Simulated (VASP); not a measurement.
# VN2 (Ibam) in VASP: single point with PBEsol

Aim: the single point of VN2 with PBEsol.

Everything below comes from runs of VASP 6.6.1. Logs are shortened: lines on timing, memory, paths and dates and some standing lists are left out, and cuts for length are marked.

## Step 1: The cell of the first run

Symmetry: Ibam, No. 72, orthorhombic system. Conventional cell: a = 4.229 Å, b = 4.293 Å, c = 4.911 Å, α = 90.00°, β = 90.00°, γ = 90.00°. Within 2.8 Å of V (site symmetry 222) lie 8 N at 2.10 to 2.12 Å and 2 V at 2.46 Å. Within 1.8 Å of N (site symmetry m) lie 1 N at 1.38 Å.

## Step 2: Single point, PBEsol (strain +0.0075 x Voigt [1, -1, 0, 0, 0, 0])

INCAR reads:

```
PREC = Accurate
ENCUT = 520
EDIFF = 1E-7
ISMEAR = 0
SIGMA = 0.15
LREAL = False
LASPH = True
NELM = 60
ALGO = Normal
ISIF = 2
LWAVE = False
LCHARG = False
GGA = PS
NBANDS = 32
```

KPOINTS reads:

```
Automatic mesh
0
Gamma
  16 16 16
```

POSCAR reads:

```
VN2
1.0
   -2.1463000240      2.1143451850      2.4552814625
    2.1463000240     -2.1143451850      2.4552814625
    2.1463000240      2.1143451850     -2.4552814625
V N
2 4
Direct
    0.2500000000      0.2500000000      0.0000000000
    0.7500000000      0.7500000000      0.0000000000
    0.1142608421      0.6142608421      0.7285216842
    0.6142608421      0.8857391579      0.5000000000
    0.8857391579      0.3857391579      0.2714783158
    0.3857391579      0.1142608421      0.5000000000
```

Potentials or basis: VASP PAW PBE potentials, release 64 (V_sv, N).

On the command line:

```bash
> cat potpaw_PBE.64/V_sv/POTCAR potpaw_PBE.64/N/POTCAR > POTCAR
> mpirun -np 1 vasp_std > vasp.out
```

OUTCAR:

```text
PREC = Accurate
   ENCUT = 520
   EDIFF = 1E-7
   ISMEAR = 0
   LREAL = False
   LASPH = True
   NELM = 60
   ISIF = 2
   GGA = PS

 ion  position               nearest neighbor table
   1  0.250  0.250  0.000-   5 2.10   6 2.10   4 2.10   3 2.10   3 2.12   4 2.12   6 2.12   5 2.12
                             2 2.46   2 2.46
   2  0.750  0.750  0.000-   3 2.10   4 2.10   6 2.10   5 2.10   5 2.12   6 2.12   4 2.12   3 2.12
                             1 2.46   1 2.46
   3  0.114  0.614  0.729-   5 1.38   2 2.10   1 2.10   1 2.12   2 2.12
   4  0.614  0.886  0.500-   6 1.38   2 2.10   1 2.10   2 2.12   1 2.12
   5  0.886  0.386  0.271-   3 1.38   1 2.10   2 2.10   2 2.12   1 2.12
   6  0.386  0.114  0.500-   4 1.38   1 2.10   2 2.10   1 2.12   2 2.12

  LATTYP: Found a body centered orthorhombic cell.
 ALAT       =     4.2286903700
 B/A-ratio  =     1.0151133501
 C/A-ratio  =     1.1612491091

  Lattice vectors:

 A1 = (   2.1463000240,  -2.1143451850,  -2.4552814625)
 A2 = (  -2.1463000240,   2.1143451850,  -2.4552814625)
 A3 = (   2.1463000240,   2.1143451850,   2.4552814625)

Analysis of symmetry for initial positions (statically):
=====================================================================
 Subroutine PRICEL returns:
 Original cell was already a primitive cell.

 Routine SETGRP: Setting up the symmetry group for a
 body centered orthorhombic supercell.

 Subroutine GETGRP returns: Found  8 space group operations
 (whereof  4 operations were pure point group operations)
 out of a pool of  8 trial point group operations.

The static configuration has the point symmetry C_2h.
 The point group associated with its full space group is D_2h.

Analysis of symmetry for dynamics (positions and initial velocities):
=====================================================================
 Subroutine PRICEL returns:
 Original cell was already a primitive cell.

 Routine SETGRP: Setting up the symmetry group for a
 body centered orthorhombic supercell.

 Subroutine GETGRP returns: Found  8 space group operations
 (whereof  4 operations were pure point group operations)
 out of a pool of  8 trial point group operations.

The dynamic configuration has the point symmetry C_2h.
 The point group associated with its full space group is D_2h.

 Subroutine INISYM returns: Found  8 space group operations
 (whereof  4 operations are pure point group operations),
 and found     1 'primitive' translations

[... 104 lines left out ...]
   EDIFFG = 0.1E-05   stopping-criterion for IOM
   NSW    =      0    number of steps for IOM
   IBRION =     -1    ionic relax: 0-MD 1-quasi-New 2-CG
   NFREE  =      0    steps in history (QN), initial steepest desc. (CG)
   ISIF   =      2    stress and relaxation
   ISYM   =      2    0-nonsym 1-usesym 2-fastsym
   POTIM  = 0.5000    time-step for ionic-motion
   TEBEG  =    0.0;   TEEND  =   0.0 temperature during run
   PSTRESS=    0.0 pullay stress
   NELECT =      46.0000    total number of electrons
   NUPDOWN=      -1.0000    fix difference up-down
   EMIN   =  10.00;   EMAX   =-10.00  energy-range for DOS
   EFERMI =   0.00;   METHOD = LEGACY
   ISMEAR =     0;   SIGMA  =   0.15  broadening in eV -4-tet -1-fermi 0-gaus
   EFERMI_NEDOS =   21; number of points for ismear=-14 and -15
   IALGO  =     38    algorithm
   IMIX   =      4    mixing-type and parameters
     AMIX     =   0.40;   BMIX     =  1.00
     AMIX_MAG =   1.60;   BMIX_MAG =  1.00
  volume/ion in A,a.u.               =       7.43        50.13
  Fermi-wavevector in a.u.,A,eV,Ry     =   1.654442  3.126442 37.241577  2.737179
  Thomas-Fermi vector in A             =   2.742709
   LORBIT       =      0    0 simple, 1 ext, 2 COOP (PROOUT), +10 PAW based schemes
   GGA     = PS    functional components
   LHFCALC =     F    Hartree Fock is set to
   AEXX    =    0.0000 exact exchange contribution
   IVDW    =     0    specifies the selected vdW correction
   LEPSILON=     F    determine dielectric tensor
   LRPA    =     F    only Hartree local field effects (RPA)
 non-spin polarized calculation
 Gauss-broadening in eV      SIGMA  =   0.15
  energy-cutoff  :      520.00
  volume of cell :       44.57
 maximum number of plane-waves:      1216
 NGX is ok and might be reduce to    30
   NGX = 15   NGY = 15   NGZ = 15

 number of electron      45.9999999 magnetization

 Free energy of the ion-electron system (eV)
  ---------------------------------------------------
  ext. energy  EPLUGINS =         0.00000000
  ---------------------------------------------------
  free energy    TOTEN  =       -56.98705067 eV

  energy without entropy =      -56.96099229  energy(sigma->0) =      -56.97402148

 E-fermi :  11.9003     XC(G=0): -14.0788

 val. band max:       11.8988775244   @ k =   0.4375  -0.3750   0.3125
 cond. band min:      11.9009151924   @ k =   0.5000   0.5000   0.3125
 fundamental gap:      0.0020376680
 Fermi energy:        11.9002650831

 k-point     1 :       0.0000    0.0000    0.0000
  band No.  band energies     occupation
      1     -53.4620      2.00000
      2     -53.2685      2.00000
      3     -27.7356      2.00000
      4     -27.4361      2.00000
      5     -27.4252      2.00000
      6     -27.4143      2.00000
[... 829 lines left out ...]
     31      14.5627      0.00000
     32      16.3599      0.00000

 [... further k-points ...]

------------------------ aborting loop because EDIFF is reached ----------------------------------------

  FORCE on cell =-STRESS in cart. coord.  units (eV):
  Direction    XX          YY          ZZ          XY          YZ          ZX
  --------------------------------------------------------------------------------------
  -------------------------------------------------------------------------------------
  Total       -0.7577463      1.3595204      0.2248978      0.0000000      0.0000000      0.0000000
  in kB      -27.2399823     48.8729681      8.0847787      0.0000000      0.0000000      0.0000000
  external PRESSURE =       9.9059215 kB  Pullay stress =       0.0000000 kB

 VOLUME and BASIS-vectors are now :
 -----------------------------------------------------------------------------
  energy-cutoff  :      520.00
  volume of cell :       44.57
      direct lattice vectors                 reciprocal lattice vectors
    -2.146300024  2.114345185  2.455281462     0.000000000  0.236479835  0.203642640
     2.146300024 -2.114345185  2.455281462     0.232959043  0.000000000  0.203642640
     2.146300024  2.114345185 -2.455281462     0.232959043  0.236479835  0.000000000

 POSITION                                       TOTAL-FORCE (eV/Angst)
 -----------------------------------------------------------------------------------
      0.00000      0.00000      1.22764         0.000000      0.000000     -0.000000
      0.00000      0.00000      3.68292         0.000000      0.000000     -0.000000
      2.63678      0.48317      0.00000         0.003427      0.118835      0.000000
      1.65582      0.48317      2.45528        -0.003427      0.118835      0.000000
     -0.49048      1.63117      2.45528        -0.003427     -0.118835      0.000000
      0.49048      1.63117      0.00000         0.003427     -0.118835      0.000000
 -----------------------------------------------------------------------------------
    total drift:                                0.000000     -0.000000      0.000000

  FREE ENERGIE OF THE ION-ELECTRON SYSTEM (eV)
  ---------------------------------------------------
  free  energy   TOTEN  =       -56.9870506723 eV

  energy  without entropy=      -56.9609922946  energy(sigma->0) =      -56.97402148
```

stdout:

```text
POSCAR found type information on POSCAR V N
 POSCAR found :  2 types and       6 ions
 scaLAPACK will be used
 -----------------------------------------------------------------------------
|                                                                             |
|                                                                             |
|     You enforced a specific xc type in the INCAR file but a different       |
|     I HOPE YOU KNOW WHAT YOU ARE DOING!                                     |
|                                                                             |
 -----------------------------------------------------------------------------

 LDA part: xc-table for (Slater+PW92), standard interpolation
 POSCAR, INCAR and KPOINTS ok, starting setup
 FFT: planning ... GRIDC
 FFT: planning ... GRID_SOFT
 FFT: planning ... GRID
 WAVECAR not read
 entering main loop
```

It took 7.7 min on 1 thread of Intel Xeon 6975P-C (Granite Rapids), shared host; peak memory 0.71 GiB.

What came out:

| Item | Value |
| --- | --- |
| Free energy | -56.9871 eV |
| Pressure | 1.0 GPa |
| Largest force | 0.119 eV/Å |
| Band gap on the k mesh | zero (bands 23 and 24 overlap by 0.47 eV) |

Forces in eV/Å, atoms in the order of the input:
```
V    0.000  0.000  0.000
V    0.000  0.000  0.000
N    0.003  0.119  0.000
N   -0.003  0.119  0.000
N   -0.003 -0.119  0.000
N    0.003 -0.119  0.000
```

Levels at points of the mesh, in eV from the Fermi level:
| k point | band 19 | band 20 | band 21 | band 22 | band 23 | band 24 | band 25 | band 26 | band 27 | band 28 |
| --- | --- | --- | --- | --- | --- | --- | --- | --- | --- | --- |
| (0.00, 0.00, 0.00) | -3.34 | -3.12 | -2.80 | -2.75 | -2.60 | 0.81 | 0.96 | 0.97 | 1.43 | 2.07 |
| (0.50, 0.00, 0.00) | -3.48 | -3.48 | -3.31 | -3.31 | 0.14 | 0.14 | 0.77 | 0.77 | 1.13 | 1.13 |
| (0.00, 0.50, 0.00) | -3.55 | -3.55 | -3.29 | -3.29 | 0.21 | 0.21 | 0.80 | 0.80 | 1.10 | 1.10 |
| (0.50, 0.50, 0.00) | -5.13 | -4.77 | -2.90 | -2.75 | -1.40 | 0.03 | 0.85 | 1.17 | 1.99 | 2.30 |
| (0.50, 0.50, 0.50) | -4.87 | -2.19 | -2.17 | -0.27 | -0.20 | -0.16 | -0.04 | 0.03 | 1.85 | 2.01 |

Caveat: the cell differs from its parent crystal (strain +0.0075 x Voigt [1, -1, 0, 0, 0, 0]); the stress differs along the axes, from -3 to 5 GPa; the PAW data sets were made with another functional, which shifts forces and pressure a little; the run has no spin polarisation.
